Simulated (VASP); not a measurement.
Input of a VASP 6.6.1 run:

File POSCAR:

```
AlP
1.0
    2.7392243740      2.7392243740      0.0000000000
   -2.7392243740      2.7392243740      0.0000000000
    0.0000000000      2.7392243740      2.7392243740
Al P
1 1
Direct
    0.0000000000      0.0000000000      0.0000000000
    0.7500000000      0.2500000000      0.5000000000
```

The input INCAR.step1:

```
SYSTEM = AlP
PREC = Accurate
ENCUT = 550
ISMEAR = 0
SIGMA = 0.01
LREAL = .False.
LASPH = .True.
NELM = 120
GGA = PE
ALGO = Normal
EDIFF = 1E-5
LWAVE = .True.
LCHARG = .False.
GGA_COMPAT = .False.
IBRION = 2
ISIF = 3
EDIFFG = -0.005
NELMIN = 4
NSW = 100
```

File INCAR.step2:

```
SYSTEM = AlP
PREC = Accurate
ENCUT = 550
EDIFF = 1E-7
ISMEAR = 0
SIGMA = 0.01
LREAL = .False.
LASPH = .True.
NELM = 120
ALGO = Normal
ISIF = 3
LWAVE = .False.
LCHARG = .False.
METAGGA = R2SCAN
LMIXTAU = .True.
IBRION = 2
NSW = 100
EDIFFG = -0.002
PSTRESS = 150.0
ISTART = 1
GGA_COMPAT = .False.
NELMIN = 4
```

KPOINTS

```
regular mesh
0
Gamma
  8 8 8
  0 0 0
```

Potentials or basis: VASP PAW PBE potentials, release 64 (Al, P).

Launch:

```bash
$ cat potpaw_PBE.64/Al/POTCAR potpaw_PBE.64/P/POTCAR > POTCAR
$ cp INCAR.step1 INCAR
$ mpirun -np 1 vasp_std > vasp.out
$ cp INCAR.step2 INCAR
$ mpirun -np 1 vasp_std > vasp.out
```

Problem. What does it give for the space group after relaxing (to 0.1 Å)?

Solution. F-43m (No. 216).

Problem. Estimate the relaxed volume.

Solution. 18.04 Å³/atom.

Problem. Predict the band gap on the k mesh.

Solution. 1.66 eV (least direct gap 4.10 eV).

Problem. What does it give for the relaxed cell?

Solution. a = 3.709 Å, b = 3.709 Å, c = 3.709 Å, α = 60.00°, β = 60.00°, γ = 90.00°.

Final structure:
```cif
data_structure
_symmetry_space_group_name_H-M 'P 1'
_symmetry_Int_Tables_number 1
_cell_length_a 3.7089
_cell_length_b 3.7089
_cell_length_c 3.7089
_cell_angle_alpha 60.000
_cell_angle_beta 60.000
_cell_angle_gamma 90.000
_cell_volume 36.07
loop_
_atom_site_label
_atom_site_type_symbol
_atom_site_fract_x
_atom_site_fract_y
_atom_site_fract_z
_atom_site_occupancy
Al1 Al 0.00000 0.00000 0.00000 1
P1 P 0.75000 0.25000 0.50000 1
```

Caveat: the cell is relaxed towards a set pressure, so the run minimises the enthalpy, not the energy; the PAW data sets were made with another functional, which shifts forces and pressure a little. A k mesh can miss the band edges.

Cost: the r2SCAN cell relaxation behind this (2 atoms in its input) took 5 min (wall time) on one MPI rank of Intel Xeon 6975P-C (Granite Rapids). The host was shared with other jobs, which can slow a run.
